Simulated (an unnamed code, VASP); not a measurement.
# One calculation of BaGaSiCl, two programs

```
Ba Ga Si Cl
1.0
     4.16864    0.00000    0.00000
     0.00000    4.16864    0.00000
     0.00000    0.00000    6.78221
Ba Ga Si Cl
1 1 1 1
Direct
  0.00000 0.00000 0.00000
  0.50000 0.50000 0.50000
  0.00000 0.00000 0.50000
  0.50000 0.50000 0.00000
```

Change from the starting cell: species swapped into the PrSmSeS type (P4/mmm, No. 123).

Alike in both runs: functional PBE; k mesh 4 × 4 × 3; occupations gaussian, width 0.15 eV; no spin polarisation.

The unnamed code relaxed the structure, and its values are those at the end. VASP's run is a single point on that final structure, the one shown.

```csv
,VASP,unnamed code
version,VASP 6.6.1,unnamed code
potentials or method,"VASP PAW PBE potentials, release 64 (Ba_sv, Ga_d, Si, Cl)","scalar-relativistic, plane waves, PAW"
plane-wave cutoff (eV),500,420
valence electrons in the cell,34,34
```

VASP gave:

| Property | Result |
| --- | --- |
| gap on the k mesh at the Fermi level (eV) | none |
| pressure (GPa) | 0.7 |

Problem. Which values does the unnamed code return?

Solution. gap on the k mesh at the Fermi level (eV): none; pressure (GPa): 0.2.

A gap of «none» marks a metal or a gap that the smearing closes.

The k mesh is coarse, so the values compare programs but aren't converged. Spin-orbit coupling is off throughout.

Time and hardware:

- unnamed code: 29 s of wall time on 1 thread of an Arm Neoverse N1, started by `dft run input.yaml --threads 1 --pin off --max-ram 2560MiB --backend cpu --events-out ev --progress --plain --runs-dir out`.

Each run was timed once on a shared host, so it is rough. The unnamed code's time covers its whole relaxation, of 6 steps. The unnamed code was a development build.
